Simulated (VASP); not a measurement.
Write the native input for VASP 6.6.1 that does the following.

```yaml
Task: single point
Functional: r2SCAN
Potentials_or_basis: VASP PAW PBE potentials, release 64 (Ni)
Cutoff: 520 eV
k_mesh: 15 × 15 × 15
Occupations: methfessel-paxton, width 0.03 eV
Spin: no spin polarisation
Dipole_correction: no
Further_INCAR_settings: ALGO = Normal; EDIFF = 1e-06; NBANDS = 11
```

Ni:

```
CELL_PARAMETERS angstrom
0.00000 1.73306 1.73306
1.73306 0.00000 1.73306
1.73306 1.73306 0.00000
ATOMIC_POSITIONS crystal
Ni 0.00000 0.00000 0.00000
```

The input as run:

POSCAR

```
Ni
1.0
    0.0000000000      1.7330608651      1.7330608651
    1.7330608651      0.0000000000      1.7330608651
    1.7330608651      1.7330608651      0.0000000000
Ni
1
Direct
    0.0000000000      0.0000000000      0.0000000000
```

INCAR.step1

```
ALGO = Normal
EDIFF = 1E-4
ENCUT = 520
GGA = PE
ISMEAR = 1
LASPH = T
LCHARG = F
LREAL = F
LWAVE = T
NBANDS = 11
NELM = 60
PREC = Accurate
SIGMA = 0.03
```

INCAR.step2

```
ALGO = Normal
EDIFF = 1E-6
ENCUT = 520
ISIF = 2
ISMEAR = 1
ISTART = 1
LASPH = T
LCHARG = F
LMIXTAU = T
LREAL = F
LWAVE = F
METAGGA = R2SCAN
NBANDS = 11
NELM = 60
PREC = Accurate
SIGMA = 0.03
```

KPOINTS

```
k-points
0
Gamma
  15 15 15
```

Potentials or basis: VASP PAW PBE potentials, release 64 (Ni).

The run is started by

```console
$ cat potpaw_PBE.64/Ni/POTCAR > POTCAR
$ cp INCAR.step1 INCAR
$ mpirun -np 1 vasp_std > vasp.out
$ cp INCAR.step2 INCAR
$ mpirun -np 1 vasp_std > vasp.out
```

Results of the run:

* Pressure: -0.1 GPa
* Band gap on the k mesh: zero (bands 5 and 6 overlap by 1.12 eV)

Caveat: the PAW data sets were made with another functional, which shifts forces and pressure a little; the run has no spin polarisation.

Run time: 27 s on 1 thread of Intel(R) Xeon(R) 6975P-C (Granite Rapids) (shared host), peak memory 0.13 GiB.
